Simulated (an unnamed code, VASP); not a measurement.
## One calculation of ZrO2, two programs

The input INCAR:

```
SYSTEM = ZrO2
ALGO = Normal
EDIFF = 1E-6
ENCUT = 600
GGA = PE
GGA_COMPAT = .False.
ISIF = 2
ISMEAR = -1
LASPH = .True.
LCHARG = .False.
LREAL = .False.
LWAVE = .False.
NBANDS = 19
NELM = 120
PREC = Accurate
SIGMA = 0.02
```

File KPOINTS:

```
k-points
0
Gamma
  8 8 8
  0 0 0
```

Contents of POSCAR:

```
ZrO2
1.0
    0.0000000000      2.5447135857      2.5447135857
    2.5447135857      0.0000000000      2.5447135857
    2.5447135857      2.5447135857      0.0000000000
Zr O
1 2
Direct
    0.0000000000      0.0000000000      0.0000000000
    0.2500000000      0.2500000000      0.2500000000
    0.7500000000      0.7500000000      0.7500000000
```

Input for the unnamed code:

```yaml
crystal:
  lattice:
    - [0.0, 2.5447135857, 2.5447135857]
    - [2.5447135857, 0.0, 2.5447135857]
    - [2.5447135857, 2.5447135857, 0.0]
  atoms:
    - { symbol: Zr, position: [0.0, 0.0, 0.0] }
    - { symbol: O, position: [0.25, 0.25, 0.25] }
    - { symbol: O, position: [0.75, 0.75, 0.75] }
kpoints:
  mp_grid: { grid: [8, 8, 8] }
  band_path:
    path:
      - [0.0, 0.0, 0.0]
      - [0.5, 0.0, 0.5]
      - [0.625, 0.25, 0.625]
      - [0.375, 0.375, 0.75]
      - [0.5, 0.5, 0.5]
      - [0.5, 0.25, 0.75]
      - [0.0, 0.5, 0.5]
    npoints: 1
hamiltonian:
  xc: pbe
scf:
  occupations: { method: fermi_dirac, width: 0.02 }
  n_extra_bands: 4
output:
  forces: true
  stress: true
  eigenvalues: true
```

Alike in both runs: task single point; functional PBE; k mesh 8 × 8 × 8; occupations fermi-dirac, width 0.02 eV; no spin polarisation.

```csv
,VASP,unnamed code
version,VASP 6.6.1,unnamed code
potentials or method,"VASP PAW PBE potentials, release 64 (Zr_sv, O)","plane waves, PAW"
plane-wave cutoff (eV),600,420
valence electrons in the cell,24,24
```

```csv
,VASP,unnamed code,unnamed code less VASP
gap on the k mesh at the Fermi level (eV),3.36,3.36,+0.006
pressure (GPa),3.9,3.8,-0.08
```

Time and hardware:

- unnamed code: 0.63 s of wall time on 2 threads of an AMD EPYC 7R13 (Zen 3), started by `dft run input.yaml --threads 2 --pin off --max-ram 20275MiB --backend cpu --events-out ev --progress --plain --runs-dir out`.

Each run was timed once on a host shared with other jobs, which can slow it. A run may also have computed things that aren't shown. The unnamed code was a development build. These times show the scale of the cost.
